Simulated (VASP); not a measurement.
# SrTiO3 (Pm-3m) in VASP: notebook

SrTiO3 is run at these levels: r2SCAN; tasks: single point, relaxation of cell and atoms.

Program: VASP 6.6.1. These are calculated values, not measurements. Logs are shortened: lines on timing, memory, paths and dates and some standing lists are left out, and cuts for length are marked.

## Step 1: The cell of the first run

Symmetry: Pm-3m, No. 221, cubic system. The conventional cell has a = 3.892 Å, b = 3.892 Å, c = 3.892 Å, α = 90.00°, β = 90.00°, γ = 90.00°. Within 3.6 Å of Sr (site symmetry m-3m) lie 12 O at 2.75 Å and 8 Ti at 3.37 Å. Ti (site symmetry m-3m) has 6 O at 1.95 Å within 2.6 Å. O (site symmetry 4/mmm) has 2 Ti at 1.95 Å within 2.6 Å.

## Step 2: Single point, r2SCAN

The input, POSCAR:

```
SrTiO3
1.0
    3.8920534694      0.0000000000      0.0000000000
    0.0000000000      3.8920534694      0.0000000000
    0.0000000000      0.0000000000      3.8920534694
Sr Ti O
1 1 3
Direct
    0.5000000000      0.5000000000      0.5000000000
    0.0000000000      0.0000000000      0.0000000000
    0.5000000000      0.0000000000      0.0000000000
    0.0000000000      0.5000000000      0.0000000000
    0.0000000000      0.0000000000      0.5000000000
```

The input, INCAR.step1:

```
SYSTEM = SrTiO3
PREC = Accurate ; ENCUT = 520
ISMEAR = 0 ; SIGMA = 0.1
LREAL = .False. ; LASPH = .True.
NELM = 100 ; NBANDS = 28
GGA = PE ; ALGO = Normal
EDIFF = 1E-4 ; LWAVE = .True.
LCHARG = .False.
```

The input, INCAR.step2:

```
SYSTEM = SrTiO3
PREC = Accurate ; ENCUT = 520
EDIFF = 1E-7 ; ISMEAR = 0
SIGMA = 0.1 ; LREAL = .False.
LASPH = .True. ; NELM = 100
ALGO = Normal ; ISIF = 2
LWAVE = .False. ; LCHARG = .False.
METAGGA = R2SCAN ; LMIXTAU = .True.
NBANDS = 28 ; ISTART = 1
```

The input, KPOINTS:

```
regular mesh
0
Gamma
  6 6 6
  0 0 0
```

Potentials or basis: VASP PAW PBE potentials, release 64 (Sr_sv, Ti_sv, O).

On the command line:

```
> cat potpaw_PBE.64/Sr_sv/POTCAR potpaw_PBE.64/Ti_sv/POTCAR potpaw_PBE.64/O/POTCAR > POTCAR
> cp INCAR.step1 INCAR
> mpirun -np 1 vasp_std > vasp.out
> cp INCAR.step2 INCAR
> mpirun -np 1 vasp_std > vasp.out
```

OUTCAR:

```text
SYSTEM = SrTiO3
   PREC = Accurate
   ENCUT = 520
   EDIFF = 1E-7
   ISMEAR = 0
   LREAL = .False.
   LASPH = .True.
   NELM = 100
   ISIF = 2
   METAGGA = R2SCAN
   ISTART = 1

 ion  position               nearest neighbor table
   1  0.500  0.500  0.500-   3 2.75   4 2.75   5 2.75   3 2.75   4 2.75   3 2.75   5 2.75   3 2.75
                             4 2.75   5 2.75   4 2.75   5 2.75   2 3.37   2 3.37   2 3.37   2 3.37
   2  0.000  0.000  0.000-   3 1.95   4 1.95   5 1.95   5 1.95   4 1.95   3 1.95   1 3.37   1 3.37
                             1 3.37   1 3.37   1 3.37   1 3.37   1 3.37   1 3.37
   3  0.500  0.000  0.000-   2 1.95   2 1.95   1 2.75   1 2.75   1 2.75   1 2.75
   4  0.000  0.500  0.000-   2 1.95   2 1.95   1 2.75   1 2.75   1 2.75   1 2.75
   5  0.000  0.000  0.500-   2 1.95   2 1.95   1 2.75   1 2.75   1 2.75   1 2.75

  LATTYP: Found a simple cubic cell.
 ALAT       =     3.8920534694

  Lattice vectors:

 A1 = (   3.8920534694,   0.0000000000,   0.0000000000)
 A2 = (   0.0000000000,   3.8920534694,   0.0000000000)
 A3 = (   0.0000000000,   0.0000000000,   3.8920534694)

Analysis of symmetry for initial positions (statically):
=====================================================================
 Subroutine PRICEL returns:
 Original cell was already a primitive cell.

 Routine SETGRP: Setting up the symmetry group for a
 simple cubic supercell.

 Subroutine GETGRP returns: Found 48 space group operations
 (whereof 48 operations were pure point group operations)
 out of a pool of 48 trial point group operations.

The static configuration has the point symmetry O_h .

Analysis of symmetry for dynamics (positions and initial velocities):
=====================================================================
 Subroutine PRICEL returns:
 Original cell was already a primitive cell.

 Routine SETGRP: Setting up the symmetry group for a
 simple cubic supercell.

 Subroutine GETGRP returns: Found 48 space group operations
 (whereof 48 operations were pure point group operations)
 out of a pool of 48 trial point group operations.

The dynamic configuration has the point symmetry O_h .

 Subroutine INISYM returns: Found 48 space group operations
 (whereof 48 operations are pure point group operations),
 and found     1 'primitive' translations

----------------------------------------------------------------------------------------

[... 94 lines left out ...]
   LREAL  =      F    real-space projection
   EDIFFG = 0.1E-05   stopping-criterion for IOM
   NSW    =      0    number of steps for IOM
   IBRION =     -1    ionic relax: 0-MD 1-quasi-New 2-CG
   NFREE  =      0    steps in history (QN), initial steepest desc. (CG)
   ISIF   =      2    stress and relaxation
   ISYM   =      2    0-nonsym 1-usesym 2-fastsym
   POTIM  = 0.5000    time-step for ionic-motion
   TEBEG  =    0.0;   TEEND  =   0.0 temperature during run
   PSTRESS=    0.0 pullay stress
   NELECT =      40.0000    total number of electrons
   NUPDOWN=      -1.0000    fix difference up-down
   EMIN   =  10.00;   EMAX   =-10.00  energy-range for DOS
   EFERMI =   0.00;   METHOD = LEGACY
   ISMEAR =     0;   SIGMA  =   0.10  broadening in eV -4-tet -1-fermi 0-gaus
   EFERMI_NEDOS =   21; number of points for ismear=-14 and -15
   IALGO  =     38    algorithm
   IMIX   =      4    mixing-type and parameters
     AMIX     =   0.40;   BMIX     =  1.00
     AMIX_MAG =   1.60;   BMIX_MAG =  1.00
  volume/ion in A,a.u.               =      11.79        79.57
  Fermi-wavevector in a.u.,A,eV,Ry     =   1.438520  2.718409 28.155093  2.069341
  Thomas-Fermi vector in A             =   2.557478
   LORBIT       =      0    0 simple, 1 ext, 2 COOP (PROOUT), +10 PAW based schemes
   METAGGA = R2SCAN    functional components
   LHFCALC =     F    Hartree Fock is set to
   AEXX    =    0.0000 exact exchange contribution
   IVDW    =     0    specifies the selected vdW correction
   LEPSILON=     F    determine dielectric tensor
   LRPA    =     F    only Hartree local field effects (RPA)
 non-spin polarized calculation
 Gauss-broadening in eV      SIGMA  =   0.10
  energy-cutoff  :      520.00
  volume of cell :       58.96
 maximum number of plane-waves:      1622
 NGX is ok and might be reduce to    30

 number of electron      40.0000012 magnetization

 Free energy of the ion-electron system (eV)
  ---------------------------------------------------
  ext. energy  EPLUGINS =         0.00000000
  ---------------------------------------------------
  free energy    TOTEN  =       -63.31932556 eV

  energy without entropy =      -63.31932556  energy(sigma->0) =      -63.31932556

 E-fermi :   4.5721     XC(G=0): -11.9917

 val. band max:        3.9309951552   @ k =   0.5000   0.5000   0.5000
 cond. band min:       6.2287736476   @ k =   0.0000   0.0000   0.0000
 fundamental gap:      2.2977784924
 Fermi energy:         4.5720668769

 k-point     1 :       0.0000    0.0000    0.0000
  band No.  band energies     occupation
      1     -54.6962      2.00000
      2     -29.9082      2.00000
      3     -29.9007      2.00000
      4     -29.9007      2.00000
      5     -29.9007      2.00000
      6     -14.5236      2.00000
[... 609 lines left out ...]
     27      12.8903      0.00000
     28      12.8903      0.00000

------------------------ aborting loop because EDIFF is reached ----------------------------------------

  FORCE on cell =-STRESS in cart. coord.  units (eV):
  Direction    XX          YY          ZZ          XY          YZ          ZX
  --------------------------------------------------------------------------------------
  -------------------------------------------------------------------------------------
  Total        1.1717013      1.1717013      1.1717013      0.0000000      0.0000000     -0.0000000
  in kB       31.8413231     31.8413231     31.8413231      0.0000000      0.0000000     -0.0000000
  external PRESSURE =      31.8413231 kB  Pullay stress =       0.0000000 kB

 VOLUME and BASIS-vectors are now :
 -----------------------------------------------------------------------------
  energy-cutoff  :      520.00
  volume of cell :       58.96
      direct lattice vectors                 reciprocal lattice vectors
     3.892053469  0.000000000  0.000000000     0.256933777  0.000000000  0.000000000
     0.000000000  3.892053469  0.000000000     0.000000000  0.256933777  0.000000000
     0.000000000  0.000000000  3.892053469     0.000000000  0.000000000  0.256933777

 POSITION                                       TOTAL-FORCE (eV/Angst)
 -----------------------------------------------------------------------------------
      1.94603      1.94603      1.94603         0.000000      0.000000      0.000000
      0.00000      0.00000      0.00000         0.000000      0.000000      0.000000
      1.94603      0.00000      0.00000         0.000000      0.000000      0.000000
      0.00000      1.94603      0.00000         0.000000      0.000000      0.000000
      0.00000      0.00000      1.94603         0.000000      0.000000      0.000000
 -----------------------------------------------------------------------------------
    total drift:                                0.000000     -0.000000      0.000000

  FREE ENERGIE OF THE ION-ELECTRON SYSTEM (eV)
  ---------------------------------------------------
  free  energy   TOTEN  =       -63.3193255648 eV

  energy  without entropy=      -63.3193255648  energy(sigma->0) =      -63.31932556
```

OUTCAR.step1:

```text
SYSTEM = SrTiO3
   PREC = Accurate
   ENCUT = 520
   ISMEAR = 0
   LREAL = .False.
   LASPH = .True.
[... 848 lines left out ...]
      1.94603      0.00000      0.00000         0.000000      0.000000      0.000000
      0.00000      1.94603      0.00000         0.000000      0.000000      0.000000
      0.00000      0.00000      1.94603         0.000000      0.000000      0.000000
 -----------------------------------------------------------------------------------
    total drift:                                0.000000     -0.000000      0.000000

  FREE ENERGIE OF THE ION-ELECTRON SYSTEM (eV)
  ---------------------------------------------------
  free  energy   TOTEN  =       -40.0532914346 eV

  energy  without entropy=      -40.0532914346  energy(sigma->0) =      -40.05329143
```

It took 1.8 min on 1 thread of Intel Xeon Platinum 8488C (Sapphire Rapids), shared host; peak memory 0.19 GiB.

What came out:

* Free energy: -63.3193 eV
* Pressure: 3.2 GPa
* Band gap on the k mesh: 2.30 eV (least direct gap 2.67 eV)

Caveat: the cell stands under pressure; the PAW data sets were made with another functional, which shifts forces and pressure a little. A k mesh can miss the band edges.

## Step 3: Single point, r2SCAN

Changes to POSCAR since step 2:

```diff
@@ -2,5 +2,5 @@
 1.0
-    3.8920534694      0.0000000000      0.0000000000
-    0.0000000000      3.8920534694      0.0000000000
-    0.0000000000      0.0000000000      3.8920534694
+    3.8915824275      0.0000000000      0.0000000000
+    0.0000000000      3.8915824275      0.0000000000
+    0.0000000000      0.0000000000      3.8915824275
 Sr Ti O
```

The input, INCAR.step1:

```
PREC = Accurate
ENCUT = 520
ISMEAR = 0
SIGMA = 0.01
LREAL = F
LASPH = T
NELM = 60
NBANDS = 28
GGA = PE
ALGO = Normal
EDIFF = 1E-4
LWAVE = T
LCHARG = F
```

The input, INCAR.step2:

```
PREC = Accurate
ENCUT = 520
EDIFF = 1E-6
ISMEAR = 0
SIGMA = 0.01
LREAL = F
LASPH = T
NELM = 60
ALGO = Normal
ISIF = 2
LWAVE = F
LCHARG = F
METAGGA = R2SCAN
LMIXTAU = T
NBANDS = 28
ISTART = 1
```

The input, KPOINTS:

```
Automatic mesh
0
Gamma
  8 8 8
```

Potentials or basis: VASP PAW PBE potentials, release 64 (Sr_sv, Ti_sv, O).

On the command line:

```
> cat potpaw_PBE.64/Sr_sv/POTCAR potpaw_PBE.64/Ti_sv/POTCAR potpaw_PBE.64/O/POTCAR > POTCAR
> cp INCAR.step1 INCAR
> mpirun -np 1 vasp_std > vasp.out
> cp INCAR.step2 INCAR
> mpirun -np 1 vasp_std > vasp.out
```

OUTCAR:

```text
PREC = Accurate
   ENCUT = 520
   EDIFF = 1E-6
   ISMEAR = 0
   LREAL = F
   LASPH = T
   NELM = 60
   ISIF = 2
   METAGGA = R2SCAN
   ISTART = 1

 ion  position               nearest neighbor table
   1  0.500  0.500  0.500-   3 2.75   4 2.75   5 2.75   3 2.75   4 2.75   3 2.75   5 2.75   3 2.75
                             4 2.75   5 2.75   4 2.75   5 2.75   2 3.37   2 3.37   2 3.37   2 3.37
   2  0.000  0.000  0.000-   3 1.95   4 1.95   5 1.95   5 1.95   4 1.95   3 1.95   1 3.37   1 3.37
                             1 3.37   1 3.37   1 3.37   1 3.37   1 3.37   1 3.37
   3  0.500  0.000  0.000-   2 1.95   2 1.95   1 2.75   1 2.75   1 2.75   1 2.75
   4  0.000  0.500  0.000-   2 1.95   2 1.95   1 2.75   1 2.75   1 2.75   1 2.75
   5  0.000  0.000  0.500-   2 1.95   2 1.95   1 2.75   1 2.75   1 2.75   1 2.75

  LATTYP: Found a simple cubic cell.
 ALAT       =     3.8915824275

  Lattice vectors:

 A1 = (   3.8915824275,   0.0000000000,   0.0000000000)
 A2 = (   0.0000000000,   3.8915824275,   0.0000000000)
 A3 = (   0.0000000000,   0.0000000000,   3.8915824275)

[... 180 lines left out ...]

 E-fermi :   4.1191     XC(G=0): -11.9939

 val. band max:        3.9338796628   @ k =   0.5000   0.5000   0.5000
 cond. band min:       6.2333932633   @ k =   0.0000   0.0000   0.0000
 fundamental gap:      2.2995136005
 Fermi energy:         4.1190993992

 k-point     1 :       0.0000    0.0000    0.0000
  band No.  band energies     occupation
      1     -54.6908      2.00000
      2     -29.9047      2.00000
      3     -29.8954      2.00000
      4     -29.8954      2.00000
      5     -29.8954      2.00000
      6     -14.5221      2.00000
[... 733 lines left out ...]
     27      12.8532      0.00000
     28      13.4401      0.00000

 [... further k-points ...]

------------------------ aborting loop because EDIFF is reached ----------------------------------------

  FORCE on cell =-STRESS in cart. coord.  units (eV):
  Direction    XX          YY          ZZ          XY          YZ          ZX
  --------------------------------------------------------------------------------------
  -------------------------------------------------------------------------------------
  Total        1.1948353      1.1948353      1.1948353      0.0000000      0.0000000     -0.0000000
  in kB       32.4817871     32.4817871     32.4817871      0.0000000      0.0000000     -0.0000000
  external PRESSURE =      32.4817871 kB  Pullay stress =       0.0000000 kB

 VOLUME and BASIS-vectors are now :
 -----------------------------------------------------------------------------
  energy-cutoff  :      520.00
  volume of cell :       58.94
      direct lattice vectors                 reciprocal lattice vectors
     3.891582427  0.000000000  0.000000000     0.256964877  0.000000000  0.000000000
     0.000000000  3.891582427  0.000000000     0.000000000  0.256964877  0.000000000
     0.000000000  0.000000000  3.891582427     0.000000000  0.000000000  0.256964877

 POSITION                                       TOTAL-FORCE (eV/Angst)
 -----------------------------------------------------------------------------------
      1.94579      1.94579      1.94579         0.000000      0.000000      0.000000
      0.00000      0.00000      0.00000         0.000000      0.000000      0.000000
      1.94579      0.00000      0.00000         0.000000      0.000000      0.000000
      0.00000      1.94579      0.00000         0.000000      0.000000      0.000000
      0.00000      0.00000      1.94579         0.000000      0.000000      0.000000
 -----------------------------------------------------------------------------------
    total drift:                                0.000000     -0.000000      0.000000

  FREE ENERGIE OF THE ION-ELECTRON SYSTEM (eV)
  ---------------------------------------------------
  free  energy   TOTEN  =       -63.3195447800 eV

  energy  without entropy=      -63.3195447800  energy(sigma->0) =      -63.31954478
```

OUTCAR.step1:

```text
PREC = Accurate
   ENCUT = 520
   ISMEAR = 0
   LREAL = F
[... 979 lines left out ...]
      0.00000      0.00000      0.00000         0.000000      0.000000      0.000000
      1.94579      0.00000      0.00000         0.000000      0.000000      0.000000
      0.00000      1.94579      0.00000         0.000000      0.000000      0.000000
      0.00000      0.00000      1.94579         0.000000      0.000000      0.000000
 -----------------------------------------------------------------------------------
    total drift:                                0.000000     -0.000000      0.000000

  FREE ENERGIE OF THE ION-ELECTRON SYSTEM (eV)
  ---------------------------------------------------
  free  energy   TOTEN  =       -40.0530816939 eV

  energy  without entropy=      -40.0530816939  energy(sigma->0) =      -40.05308169
```

OSZICAR.step1:

```text
N       E                     dE             d eps       ncg     rms          rms(c)
DAV:   1     0.425514803883E+03    0.42551E+03   -0.20686E+04  1960   0.156E+03
DAV:   2    -0.747015807397E+01   -0.43298E+03   -0.41359E+03  2208   0.430E+02
DAV:   3    -0.479988353095E+02   -0.40529E+02   -0.40170E+02  2284   0.134E+02
DAV:   4    -0.502533333357E+02   -0.22545E+01   -0.22498E+01  3352   0.268E+01
DAV:   5    -0.502931832752E+02   -0.39850E-01   -0.39834E-01  2560   0.301E+00    0.270E+01
DAV:   6    -0.401050700123E+02    0.10188E+02   -0.52296E+01  2732   0.650E+01    0.149E+01
DAV:   7    -0.401202629952E+02   -0.15193E-01   -0.74241E+00  2516   0.207E+01    0.111E+01
DAV:   8    -0.401324266253E+02   -0.12164E-01   -0.14506E+00  2348   0.127E+01    0.287E+00
DAV:   9    -0.400635561584E+02    0.68870E-01   -0.34157E-01  2448   0.561E+00    0.118E+00
DAV:  10    -0.400578773440E+02    0.56788E-02   -0.85886E-02  2556   0.212E+00    0.655E-01
DAV:  11    -0.400531237636E+02    0.47536E-02   -0.21224E-02  3028   0.139E+00    0.137E-01
DAV:  12    -0.400530562537E+02    0.67510E-04   -0.16010E-03  2408   0.436E-01    0.936E-02
DAV:  13    -0.400530816939E+02   -0.25440E-04   -0.39859E-04  2048   0.154E-01
   1 F= -.40053082E+02 E0= -.40053082E+02  d E =-.924849-105
```

Wall time 2.2 min (1 thread of Intel Xeon Platinum 8488C (Sapphire Rapids), shared host); peak memory 0.2 GiB.

What came out:

- Free energy: -63.3195 eV
- Pressure: 3.2 GPa
- Band gap on the k mesh: 2.30 eV (least direct gap 2.68 eV)

Levels at points of the mesh, in eV from the valence-band top:
```
           k point  band 18  band 19  band 20  band 21  band 22  band 23
(0.00, 0.00, 0.00)    -0.38    -0.38    -0.38     2.30     2.30     2.30
(0.50, 0.00, 0.00)    -2.04    -0.77    -0.77     2.47     4.24     4.24
(0.50, 0.50, 0.00)    -1.62    -1.62    -0.09     4.25     4.25     4.74
(0.50, 0.50, 0.50)     0.00     0.00     0.00     4.96     4.96     4.96
```

Caveat: the cell stands under pressure; the PAW data sets were made with another functional, which shifts forces and pressure a little.

## Step 4: Single point, r2SCAN

POSCAR is that of step 3.

Changes to INCAR.step1 since step 3:

```diff
@@ -3,6 +3,6 @@
 ISMEAR = 0
-SIGMA = 0.01
+SIGMA = 0.02
 LREAL = F
 LASPH = T
-NELM = 60
+NELM = 100
 NBANDS = 28
```

The input, INCAR.step2:

```
PREC = Accurate
ENCUT = 520
EDIFF = 1E-7
ISMEAR = 0
SIGMA = 0.02
LREAL = F
LASPH = T
NELM = 100
ALGO = Normal
ISIF = 2
LWAVE = F
LCHARG = T
METAGGA = R2SCAN
LMIXTAU = T
LELF = T
LVHAR = T
NBANDS = 28
ISTART = 1
```

The input, KPOINTS:

```
regular mesh
0
Gamma
  8 8 8
```

On the command line:

```
> cat potpaw_PBE.64/Sr_sv/POTCAR potpaw_PBE.64/Ti_sv/POTCAR potpaw_PBE.64/O/POTCAR > POTCAR
> cp INCAR.step1 INCAR
> mpirun -np 1 vasp_std > vasp.out
> cp INCAR.step2 INCAR
> mpirun -np 1 vasp_std > vasp.out
```

Run time: 3.1 min. Hardware: 1 thread of Intel Xeon Platinum 8488C (Sapphire Rapids), shared host; peak memory 0.2 GiB.

The run converged. Its results:

- Free energy: -63.3195 eV
- Pressure: 3.3 GPa
- Band gap on the k mesh: 2.30 eV (least direct gap 2.68 eV)

Levels at points of the mesh, in eV from the valence-band top:
```
           k point  band 18  band 19  band 20  band 21  band 22  band 23
(0.00, 0.00, 0.00)    -0.38    -0.38    -0.38     2.30     2.30     2.30
(0.50, 0.00, 0.00)    -2.04    -0.77    -0.77     2.47     4.24     4.24
(0.50, 0.50, 0.00)    -1.62    -1.62    -0.09     4.25     4.25     4.74
(0.50, 0.50, 0.50)     0.00     0.00     0.00     4.96     4.96     4.96
```

Caveat: the cell stands under pressure; the PAW data sets were made with another functional, which shifts forces and pressure a little.

[end of part 1 of 2]
